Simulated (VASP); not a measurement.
**FeCo: single point with PBEsol**

FeCo, a slab with vacuum:

```xyz
6
Lattice="2.8004 0.0000 0.0000 0.0000 2.8004 0.0000 0.0000 0.0000 24.0010" Properties=species:S:1:pos:R:3 pbc="T T T"
Fe    1.4002    1.4002    8.5000
Fe    1.4002    1.4002   11.3004
Fe    1.4002    1.4002   14.1398
Co    0.0000    0.0000    9.9002
Co    0.0000    0.0000   12.6742
Co    0.0000    0.0000   15.3789
```

```json
{"Program": "VASP 6.6.1", "Task": "single point", "Functional": "PBEsol", "Potentials or basis": "VASP PAW PBE potentials, release 64 (Fe, Co)", "Cutoff": "520 eV", "k mesh": "10 × 10 × 1", "Occupations": "gaussian, width 0.1 eV", "Spin": "collinear spin, ferromagnetic start", "Starting moments": "[2.99, 2.99, 2.99, 1.98, 1.98, 1.98] μB", "Dipole correction": "yes", "Further INCAR settings": "ALGO = Normal; EDIFF = 1e-06; NBANDS = 38"}
```

```yaml
Largest_force: 0.442 eV/Å
Net_moment: 13.63 μB per cell
Site_moments: Fe +2.94, +2.70, +2.59; Co +1.72, +1.69, +1.79 μB
Valence_electrons_inside_the_program's_atomic_spheres: Fe 6.94, 7.27, 7.30; Co 8.31, 8.12 (each value once)
```

Forces on the atoms (eV/Å):
```
Fe   0.000  0.000  0.345
Fe   0.000  0.000  0.117
Fe   0.000  0.000  0.009
Co   0.000  0.000 -0.442
Co   0.000  0.000  0.003
Co   0.000  0.000 -0.033
```

Levels at points of the mesh, in eV from the Fermi level:
Spin up:
| k point | band 28 | band 29 | band 30 | band 31 | band 32 | band 33 | band 34 | band 35 | band 36 | band 37 |
| --- | --- | --- | --- | --- | --- | --- | --- | --- | --- | --- |
| (0.00, 0.00, 0.00) | -1.47 | -1.47 | -0.97 | -0.94 | -0.87 | -0.87 | -0.54 | 0.92 | 2.95 | 3.90 |
| (0.50, 0.00, 0.00) | -0.89 | -0.55 | -0.49 | -0.38 | -0.28 | -0.17 | -0.06 | 0.04 | 0.45 | 2.96 |
| (0.50, 0.50, 0.00) | -1.20 | -1.10 | -1.10 | 0.92 | 0.92 | 3.12 | 3.12 | 5.66 | 5.66 | 6.69 |
Spin down:
```tsv
k point	band 15	band 16	band 17	band 18	band 19	band 20	band 21	band 22	band 23	band 24
(0.00, 0.00, 0.00)	-0.73	-0.70	-0.62	-0.62	-0.22	0.04	0.09	0.09	0.12	0.20
(0.50, 0.00, 0.00)	-0.95	-0.63	-0.54	-0.31	-0.15	0.00	0.27	0.43	0.54	0.64
(0.50, 0.50, 0.00)	-1.03	-1.03	0.53	0.54	0.62	0.63	0.69	0.89	0.91	0.91
```

Wall time 26 min on 1 thread of Oxide Virtual Turin-like Processor, with other jobs on the host, peak memory 0.5 GiB.

Caveat: the PAW data sets were made with another functional, which shifts forces and pressure a little.
